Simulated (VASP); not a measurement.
# TiCo3: single point with PBEsol

Crystal: TiCo3.

```xyz
4
Lattice="3.5710 0.0000 0.0000 0.0000 3.5710 0.0000 0.0000 0.0000 3.5710" Properties=species:S:1:pos:R:3 pbc="T T T"
Ti    0.0000    0.0000    0.0000
Co    0.0000    1.7855    1.7855
Co    1.7855    0.0000    1.7855
Co    1.7855    1.7855    0.0000
```

```
Program             : VASP 6.6.1
Task                : single point
Functional          : PBEsol
Potentials or basis : VASP PAW PBE potentials, release 64 (Ti_sv, Co)
Cutoff              : 600 eV
k mesh              : 12 × 12 × 12
Occupations         : gaussian, width 0.1 eV
Spin                : collinear spin, ferromagnetic start
Starting moments    : [0.0, 0.3, 0.3, 0.3] μB
```

* Pressure: -8.0 GPa
* Net moment: 1.12 μB per cell
* Site moments: Ti -0.15; Co +0.44 μB
* Valence electrons inside the program's atomic spheres: Ti 10.42; Co 8.36

Levels at points of the mesh, in eV from the Fermi level:
Spin up:
```tsv
k point	band 16	band 17	band 18	band 19	band 20	band 21	band 22	band 23	band 24	band 25
(0.00, 0.00, 0.00)	-0.40	0.15	0.42	0.42	0.42	2.43	2.43	3.29	3.29	3.29
(0.50, 0.00, 0.00)	-1.02	-0.79	-0.79	-0.78	-0.25	0.43	1.17	1.17	1.83	2.49
(0.50, 0.50, 0.00)	-1.30	-1.16	-1.11	-1.11	-0.60	-0.58	1.69	1.69	1.94	1.94
(0.50, 0.50, 0.50)	-1.10	-0.09	0.20	0.20	0.20	0.80	0.80	0.80	2.04	2.04
```
Spin down:
```tsv
k point	band 16	band 17	band 18	band 19	band 20	band 21	band 22	band 23
(0.00, 0.00, 0.00)	0.17	0.71	0.87	0.87	0.87	2.61	2.61	3.30
(0.50, 0.00, 0.00)	-0.52	-0.42	-0.42	-0.27	0.34	0.87	1.19	1.19
(0.50, 0.50, 0.00)	-1.23	-0.65	-0.57	-0.57	-0.23	-0.18	1.69	1.69
(0.50, 0.50, 0.50)	-0.84	-0.04	0.69	0.69	0.69	0.77	0.77	0.77
```

It took 9.4 min on 1 thread of Oxide Virtual Turin-like Processor, on a shared host, peak memory 0.31 GiB.

Caveat: the cell stands under tension; the PAW data sets were made with another functional, which shifts forces and pressure a little.
